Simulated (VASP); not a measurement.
# Zr8O15 (a cell with a defect) in VASP: relaxation of the atoms with PBE

Aim: the relaxation of the atoms of Zr8O15 (a cell with a defect) with PBE.

All numbers are computed with VASP 6.6.1; they aren't measurements. Logs are shortened: lines on timing, memory, paths and dates and some standing lists are left out, and cuts for length are marked.

## (1) The cell of the first run

The cell holds a defect, 23 atoms: a = 7.170 Å, b = 7.170 Å, c = 7.170 Å, α = 60.00°, β = 60.00°, γ = 60.00°.

## (2) Relaxation of the atoms, PBE (atoms taken out)

Input file INCAR:

```
SYSTEM = Zr8O15
PREC = Accurate
ENCUT = 520
EDIFF = 1E-7
ISMEAR = -1
SIGMA = 0.01
LREAL = .FALSE.
LASPH = .TRUE.
NELM = 120
ALGO = Normal
ISIF = 2
LWAVE = .FALSE.
LCHARG = .FALSE.
GGA = PE
IBRION = 2
NSW = 60
EDIFFG = -0.03
NELECT = 184.0
GGA_COMPAT = .FALSE.
NELMIN = 4
```

Input file KPOINTS:

```
regular mesh
0
G
  3 3 3
  0 0 0
```

Input file POSCAR:

```
Zr8O15
1.0
    0.0000000000      5.0700000000      5.0700000000
    5.0700000000      0.0000000000      5.0700000000
    5.0700000000      5.0700000000      0.0000000000
Zr O
8 15
Direct
    0.0000000000      0.0000000000      0.0000000000
    0.0000000000      0.0000000000      0.5000000000
    0.0000000000      0.5000000000      0.0000000000
    0.0000000000      0.5000000000      0.5000000000
    0.5000000000      0.0000000000      0.0000000000
    0.5000000000      0.0000000000      0.5000000000
    0.5000000000      0.5000000000      0.0000000000
    0.5000000000      0.5000000000      0.5000000000
    0.1250000000      0.1250000000      0.6250000000
    0.1250000000      0.6250000000      0.1250000000
    0.1250000000      0.6250000000      0.6250000000
    0.6250000000      0.1250000000      0.1250000000
    0.6250000000      0.1250000000      0.6250000000
    0.6250000000      0.6250000000      0.1250000000
    0.6250000000      0.6250000000      0.6250000000
    0.3750000000      0.3750000000      0.3750000000
    0.3750000000      0.3750000000      0.8750000000
    0.3750000000      0.8750000000      0.3750000000
    0.3750000000      0.8750000000      0.8750000000
    0.8750000000      0.3750000000      0.3750000000
    0.8750000000      0.3750000000      0.8750000000
    0.8750000000      0.8750000000      0.3750000000
    0.8750000000      0.8750000000      0.8750000000
```

Potentials or basis: VASP PAW PBE potentials, release 64 (Zr_sv, O).

Launch:

```sh
> cat potpaw_PBE.64/Zr_sv/POTCAR potpaw_PBE.64/O/POTCAR > POTCAR
> mpirun -np 1 vasp_std > vasp.out
```

OUTCAR:

```text
SYSTEM = Zr8O15
   PREC = Accurate
   ENCUT = 520
   EDIFF = 1E-7
   ISMEAR = -1
   LREAL = .FALSE.
   LASPH = .TRUE.
   NELM = 120
   ISIF = 2
   GGA = PE
   IBRION = 2
   NSW = 60
   EDIFFG = -0.03
   NELECT = 184.0
   NELMIN = 4

 ion  position               nearest neighbor table
   1  0.000  0.000  0.000-   9 2.20  10 2.20  12 2.20  19 2.20  21 2.20  22 2.20  23 2.20   3 3.59
                             5 3.59   2 3.59   2 3.59   4 3.59   6 3.59   3 3.59   4 3.59   7 3.59
   2  0.000  0.000  0.500-   9 2.20  11 2.20  13 2.20  18 2.20  20 2.20  22 2.20  23 2.20   4 3.59
                             6 3.59   1 3.59   1 3.59   3 3.59   5 3.59   3 3.59   4 3.59   8 3.59
   3  0.000  0.500  0.000-  10 2.20  11 2.20  14 2.20  17 2.20  20 2.20  21 2.20  23 2.20   4 3.59
                             7 3.59   1 3.59   2 3.59   4 3.59   8 3.59   1 3.59   2 3.59   5 3.59
   4  0.000  0.500  0.500-   9 2.20  10 2.20  11 2.20  15 2.20  16 2.20  20 2.20  21 2.20  22 2.20
                             8 3.59   2 3.59   3 3.59   1 3.59   3 3.59   7 3.59   1 3.59   2 3.59
   5  0.500  0.000  0.000-  12 2.20  13 2.20  14 2.20  17 2.20  18 2.20  19 2.20  23 2.20   6 3.59
                             7 3.59   1 3.59   2 3.59   6 3.59   8 3.59   3 3.59   7 3.59   8 3.59
   6  0.500  0.000  0.500-   9 2.20  12 2.20  13 2.20  15 2.20  16 2.20  18 2.20  19 2.20  22 2.20
                             8 3.59   2 3.59   5 3.59   1 3.59   5 3.59   7 3.59   4 3.59   7 3.59
   7  0.500  0.500  0.000-  10 2.20  12 2.20  14 2.20  15 2.20  16 2.20  17 2.20  19 2.20  21 2.20
                             8 3.59   3 3.59   5 3.59   4 3.59   6 3.59   8 3.59   1 3.59   5 3.59
   8  0.500  0.500  0.500-  11 2.20  13 2.20  14 2.20  15 2.20  16 2.20  17 2.20  18 2.20  20 2.20
                             7 3.59   4 3.59   6 3.59   3 3.59   5 3.59   7 3.59   2 3.59   5 3.59
   9  0.125  0.125  0.625-   1 2.20   2 2.20   4 2.20   6 2.20
  10  0.125  0.625  0.125-   1 2.20   3 2.20   4 2.20   7 2.20
  11  0.125  0.625  0.625-   2 2.20   3 2.20   4 2.20   8 2.20
  12  0.625  0.125  0.125-   1 2.20   5 2.20   6 2.20   7 2.20
  13  0.625  0.125  0.625-   2 2.20   5 2.20   6 2.20   8 2.20
  14  0.625  0.625  0.125-   3 2.20   5 2.20   7 2.20   8 2.20
  15  0.625  0.625  0.625-   4 2.20   6 2.20   7 2.20   8 2.20
  16  0.375  0.375  0.375-   4 2.20   6 2.20   7 2.20   8 2.20
  17  0.375  0.375  0.875-   3 2.20   5 2.20   7 2.20   8 2.20
  18  0.375  0.875  0.375-   2 2.20   5 2.20   6 2.20   8 2.20
  19  0.375  0.875  0.875-   1 2.20   5 2.20   6 2.20   7 2.20
  20  0.875  0.375  0.375-   2 2.20   3 2.20   4 2.20   8 2.20
  21  0.875  0.375  0.875-   1 2.20   3 2.20   4 2.20   7 2.20
  22  0.875  0.875  0.375-   1 2.20   2 2.20   4 2.20   6 2.20
  23  0.875  0.875  0.875-   1 2.20   2 2.20   3 2.20   5 2.20

  LATTYP: Found a face centered cubic cell.
 ALAT       =    10.1400000000

  Lattice vectors:

 A1 = (   0.0000000000,   5.0700000000,   5.0700000000)
 A2 = (   5.0700000000,   0.0000000000,   5.0700000000)
 A3 = (   5.0700000000,   5.0700000000,   0.0000000000)

Analysis of symmetry for initial positions (statically):
=====================================================================
 Subroutine PRICEL returns:
 Original cell was already a primitive cell.

 Routine SETGRP: Setting up the symmetry group for a
 face centered cubic supercell.

 Subroutine GETGRP returns: Found 24 space group operations
 (whereof  6 operations were pure point group operations)
 out of a pool of 48 trial point group operations.

The static configuration has the point symmetry C_3v.
 The point group associated with its full space group is T_d .

Analysis of symmetry for dynamics (positions and initial velocities):
=====================================================================
 Subroutine PRICEL returns:
 Original cell was already a primitive cell.

 Routine SETGRP: Setting up the symmetry group for a
 face centered cubic supercell.

 Subroutine GETGRP returns: Found 24 space group operations
 (whereof  6 operations were pure point group operations)
 out of a pool of 48 trial point group operations.

The dynamic configuration has the point symmetry C_3v.
 The point group associated with its full space group is T_d .

 Subroutine INISYM returns: Found 24 space group operations
 (whereof  6 operations are pure point group operations),
 and found     1 'primitive' translations

----------------------------------------------------------------------------------------

                                     Primitive cell

  volume of cell :     260.6477

  direct lattice vectors                    reciprocal lattice vectors
     0.000000000  5.070000000  5.070000000    -0.098619329  0.098619329  0.098619329
     5.070000000  0.000000000  5.070000000     0.098619329 -0.098619329  0.098619329
     5.070000000  5.070000000  0.000000000     0.098619329  0.098619329 -0.098619329

  length of vectors
     7.170062761  7.170062761  7.170062761     0.170813689  0.170813689  0.170813689

  position of ions in fractional coordinates (direct lattice)
     0.000000000  0.000000000  0.000000000
     0.000000000  0.000000000  0.500000000
     0.000000000  0.500000000  0.000000000
     0.000000000  0.500000000  0.500000000
     0.500000000  0.000000000  0.000000000
     0.500000000  0.000000000  0.500000000
[... 15 lines left out ...]
     0.875000000  0.875000000  0.375000000
     0.875000000  0.875000000  0.875000000

  ion indices of the primitive-cell ions
   primitive index   ion index
                 1           1
                 2           2
                 3           3
                 4           4
                 5           5
                 6           6
[... 15 lines left out ...]
                22          22
                23          23

----------------------------------------------------------------------------------------

 KPOINTS: regular mesh

Automatic generation of k-mesh.
 Grid dimensions read from file:
 generate k-points for:    3    3    3

 Generating k-lattice:

  Cartesian coordinates                     Fractional coordinates (reciprocal lattice)
    -0.032873110  0.032873110  0.032873110     0.333333333  0.000000000  0.000000000
     0.032873110 -0.032873110  0.032873110     0.000000000  0.333333333  0.000000000
     0.032873110  0.032873110 -0.032873110     0.000000000  0.000000000  0.333333333

  Length of vectors
     0.056937896  0.056937896  0.056937896

  Shift w.r.t. Gamma in fractional coordinates (k-lattice)
     0.000000000  0.000000000  0.000000000

 Subroutine IBZKPT returns following result:
 ===========================================

 Found      4 irreducible k-points:

 Following reciprocal coordinates:
            Coordinates               Weight
  0.000000  0.000000  0.000000      1.000000
  0.333333  0.000000  0.000000      8.000000
  0.333333  0.333333  0.000000      6.000000
 -0.333333  0.333333  0.000000     12.000000
   k-points           NKPTS =      4   k-points in BZ     NKDIM =      4   number of bands    NBANDS=    110
   number of dos      NEDOS =    301   number of ions     NIONS =     23
   total plane-waves  NPLWV = 157464
   dimension x,y,z NGX =    54 NGY =   54 NGZ =   54
   dimension x,y,z NGXF=   108 NGYF=  108 NGZF=  108
   ions per type =               8  15
   NGX,Y,Z   is equivalent  to a cutoff of  12.52, 12.52, 12.52 a.u.
   NGXF,Y,Z  is equivalent  to a cutoff of  25.04, 25.04, 25.04 a.u.
 SYSTEM =  Zr8O15
   PREC   = accura    normal or accurate (medium, high low for compatibility)
   ISTART =      0    job   : 0-new  1-cont  2-samecut
   ICHARG =      2    charge: 1-file 2-atom 10-const
   ISPIN  =      1    spin polarized calculation?
   LNONCOLLINEAR =      F non collinear calculations
   LSORBIT =      F    spin-orbit coupling
   LASPH  =      T    aspherical Exc in radial PAW
   ENCUT  =  520.0 eV  38.22 Ry    6.18 a.u.  13.33 13.33 13.33*2*pi/ulx,y,z
   NELM   =    120;   NELMIN=  4; NELMDL= -5     # of ELM steps
   EDIFF  = 0.1E-06   stopping-criterion for ELM
   LREAL  =      F    real-space projection
   EDIFFG = -.3E-01   stopping-criterion for IOM
   NSW    =     60    number of steps for IOM
   IBRION =      2    ionic relax: 0-MD 1-quasi-New 2-CG
   NFREE  =      1    steps in history (QN), initial steepest desc. (CG)
   ISIF   =      2    stress and relaxation
   ISYM   =      2    0-nonsym 1-usesym 2-fastsym
   POTIM  = 0.5000    time-step for ionic-motion
   TEBEG  =    0.0;   TEEND  =   0.0 temperature during run
   PSTRESS=    0.0 pullay stress
   NELECT =     184.0000    total number of electrons
   NUPDOWN=      -1.0000    fix difference up-down
   EMIN   =  10.00;   EMAX   =-10.00  energy-range for DOS
   EFERMI =   0.00;   METHOD = LEGACY
   ISMEAR =    -1;   SIGMA  =   0.01  broadening in eV -4-tet -1-fermi 0-gaus
   EFERMI_NEDOS =   21; number of points for ismear=-14 and -15
   IALGO  =     38    algorithm
   IMIX   =      4    mixing-type and parameters
     AMIX     =   0.40;   BMIX     =  1.00
     AMIX_MAG =   1.60;   BMIX_MAG =  1.00
  volume/ion in A,a.u.               =      11.33        76.48
  Fermi-wavevector in a.u.,A,eV,Ry     =   1.457682  2.754620 28.910163  2.124837
  Thomas-Fermi vector in A             =   2.574455
   LORBIT       =      0    0 simple, 1 ext, 2 COOP (PROOUT), +10 PAW based schemes
   GGA     = PE    functional components
   LHFCALC =     F    Hartree Fock is set to
   AEXX    =    0.0000 exact exchange contribution
   IVDW    =     0    specifies the selected vdW correction
   LEPSILON=     F    determine dielectric tensor
   LRPA    =     F    only Hartree local field effects (RPA)
 conjugate gradient relaxation of ions
 non-spin polarized calculation
  energy-cutoff  :      520.00
  volume of cell :      260.65
 maximum number of plane-waves:      7036
 NGX is ok and might be reduce to    54
   NGX = 27   NGY = 27   NGZ = 27

--------------------------------------- Ionic step        1  -------------------------------------------

 number of electron     183.9999938 magnetization

 Free energy of the ion-electron system (eV)
  ---------------------------------------------------
  ext. energy  EPLUGINS =         0.00000000
  ---------------------------------------------------
  free energy    TOTEN  =      -235.53903867 eV

  energy without entropy =     -235.53903867  energy(sigma->0) =     -235.53903867

------------------------ aborting loop because EDIFF is reached ----------------------------------------

  FORCE on cell =-STRESS in cart. coord.  units (eV):
  Direction    XX          YY          ZZ          XY          YZ          ZX
  --------------------------------------------------------------------------------------
  -------------------------------------------------------------------------------------
  Total      -16.4031476    -16.4031476    -16.4031476      0.0000000      0.0000000      0.0000000
  in kB     -100.8286379   -100.8286379   -100.8286379      0.0000000      0.0000000      0.0000000
  external PRESSURE =    -100.8286379 kB  Pullay stress =       0.0000000 kB
[... 152 lines left out ...]
  FREE ENERGIE OF THE ION-ELECTRON SYSTEM (eV)
  ---------------------------------------------------
  free  energy   TOTEN  =      -237.3082448751 eV

  energy  without entropy=     -237.3082448751  energy(sigma->0) =     -237.30824488

[... ionic steps 4 to 8 ...]

--------------------------------------- Ionic step        9  -------------------------------------------

 number of electron     184.0000013 magnetization

------------------------ aborting loop because EDIFF is reached ----------------------------------------
[... 109 lines left out ...]
--------------------------------------- Ionic step       11  -------------------------------------------

 number of electron     184.0000014 magnetization

 Free energy of the ion-electron system (eV)
  ---------------------------------------------------
  ext. energy  EPLUGINS =         0.00000000
  ---------------------------------------------------
  free energy    TOTEN  =      -237.90910144 eV

  energy without entropy =     -237.90910144  energy(sigma->0) =     -237.90910144

 E-fermi :   7.2731     XC(G=0): -11.5617

 val. band max:        6.8982629519   @ k =   0.0000   0.0000   0.0000
 cond. band min:      10.6032927608   @ k =   0.0000   0.0000   0.0000
 fundamental gap:      3.7050298088
 Fermi energy:         7.2731328437

 k-point     1 :       0.0000    0.0000    0.0000
  band No.  band energies     occupation
      1     -41.1017      2.00000
      2     -41.0680      2.00000
      3     -41.0680      2.00000
      4     -41.0680      2.00000
      5     -40.5629      2.00000
      6     -40.5236      2.00000
[... 417 lines left out ...]
    103      11.6113      0.00000
    104      11.7788      0.00000
 [bands above 104 left out]

------------------------ aborting loop because EDIFF is reached ----------------------------------------

  FORCE on cell =-STRESS in cart. coord.  units (eV):
  Direction    XX          YY          ZZ          XY          YZ          ZX
  --------------------------------------------------------------------------------------
  -------------------------------------------------------------------------------------
  Total      -13.1761107    -13.1761107    -13.1761107     -0.0000000      0.0000000     -0.0000000
  in kB      -80.9923397    -80.9923397    -80.9923397     -0.0000000      0.0000000     -0.0000000
  external PRESSURE =     -80.9923397 kB  Pullay stress =       0.0000000 kB
[... 38 lines left out ...]
  FREE ENERGIE OF THE ION-ELECTRON SYSTEM (eV)
  ---------------------------------------------------
  free  energy   TOTEN  =      -237.9091014351 eV

  energy  without entropy=     -237.9091014351  energy(sigma->0) =     -237.90910144

 reached required accuracy - stopping structural energy minimisation
```

Run time: 54 min. Hardware: 1 thread of Oxide Virtual Turin-like, shared host; peak memory 0.43 GiB.

What came out:

```yaml
Free_energy: -237.9091 eV
Energy_gained_by_relaxing: 103.0 meV/atom
Ionic_steps: 11
Largest_force_after_relaxing: 0.013 eV/Å
```

Forces on the atoms (eV/Å):
```
Zr   0.000  0.000  0.000
Zr   0.000  0.000  0.000
Zr   0.000  0.000  0.000
Zr  -0.008  0.008  0.008
Zr   0.000  0.000  0.000
Zr   0.008 -0.008  0.008
Zr   0.008  0.008 -0.008
Zr  -0.008 -0.008 -0.008
O    0.000  0.000  0.005
O    0.000  0.005  0.000
O   -0.005  0.000  0.000
O    0.005  0.000  0.000
O    0.000 -0.005  0.000
O    0.000  0.000 -0.005
O    0.000  0.000  0.000
O    0.000  0.000  0.000
O    0.000  0.000  0.011
O    0.000  0.011  0.000
O   -0.011  0.000  0.000
O    0.011  0.000  0.000
O    0.000 -0.011  0.000
O    0.000  0.000 -0.011
O    0.000  0.000  0.000
```

Step by step:
```
step  energy change (eV)  largest force (eV/Å)  pressure (GPa)
   1              0.0000                3.7663          -10.08
   2             -1.5164                3.2359           -6.86
   3             -1.7692                1.2512           -8.15
   4             -2.1803                0.7311           -8.55
   5             -2.1913                1.0005           -8.54
   6             -2.3270                0.4612           -8.23
   7             -2.3284                0.4736           -8.16
   8             -2.3695                0.0864           -8.07
   9             -2.3695                0.0937           -8.07
  10             -2.3696                0.0884           -8.13
  11             -2.3701                0.0131           -8.10
```

Final structure:
```
Zr O
1.0
     0.00000    5.07000    5.07000
     5.07000    0.00000    5.07000
     5.07000    5.07000    0.00000
Zr O
8 15
Direct
  0.99475 0.99475 0.99475
  0.99475 0.99475 0.51575
  0.99475 0.51575 0.99475
  0.00861 0.49713 0.49713
  0.51575 0.99475 0.99475
  0.49713 0.00861 0.49713
  0.49713 0.49713 0.00861
  0.49713 0.49713 0.49713
  0.12678 0.12678 0.62322
  0.12678 0.62322 0.12678
  0.12678 0.62322 0.62322
  0.62322 0.12678 0.12678
  0.62322 0.12678 0.62322
  0.62322 0.62322 0.12678
  0.62500 0.62500 0.62500
  0.37500 0.37500 0.37500
  0.35237 0.35237 0.89763
  0.35237 0.89763 0.35237
  0.35237 0.89763 0.89763
  0.89763 0.35237 0.35237
  0.89763 0.35237 0.89763
  0.89763 0.89763 0.35237
  0.87500 0.87500 0.87500
```

Caveat: the cell carries a net charge on a neutralising background, which shifts energy and pressure; the cell differs from its parent crystal (atoms taken out); the cell is charged against a uniform background, so pressure and absolute levels hang on convention.
